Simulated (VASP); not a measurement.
Here is a VASP 6.6.1 calculation.

POSCAR

```
V
1.0
   -1.4508781976      1.4508781976      1.4508781976
    1.4508781976     -1.4508781976      1.4508781976
    1.4508781976      1.4508781976     -1.4508781976
V
1
Direct
    0.0000000000      0.0000000000      0.0000000000
```

The input INCAR.step1:

```
  PREC = Accurate
  ENCUT = 520
  ISMEAR = -1
  SIGMA = 0.1
  LREAL = False
  LASPH = True
  NELM = 80
  NBANDS = 12
  GGA = PE
  ALGO = Normal
  EDIFF = 1E-4
  LWAVE = True
  LCHARG = False
```

The input INCAR.step2:

```
  PREC = Accurate
  ENCUT = 520
  EDIFF = 1E-6
  ISMEAR = -1
  SIGMA = 0.1
  LREAL = False
  LASPH = True
  NELM = 80
  ALGO = Normal
  ISIF = 2
  LWAVE = False
  LCHARG = False
  METAGGA = R2SCAN
  LMIXTAU = True
  NBANDS = 12
  ISTART = 1
```

Contents of KPOINTS:

```
Automatic mesh
0
Gamma
  24 24 24
```

Potentials or basis: VASP PAW PBE potentials, release 64 (V_sv).

Launch:

```sh
$ cat potpaw_PBE.64/V_sv/POTCAR > POTCAR
$ cp INCAR.step1 INCAR
$ mpirun -np 1 vasp_std > vasp.out
$ cp INCAR.step2 INCAR
$ mpirun -np 1 vasp_std > vasp.out
```

Question: Estimate the band gap on the k mesh.

Answer: Zero (an odd number of electrons rules out a gap without spin polarisation).

Question: Predict the pressure.

Answer: 19.8 GPa.

Caveat: the cell stands under pressure; the PAW data sets were made with another functional, which shifts forces and pressure a little.

The r2SCAN single point behind this needed 3.1 min (wall time) on one MPI rank of Intel Xeon 8481C. The host was shared with other jobs, which can slow a run.
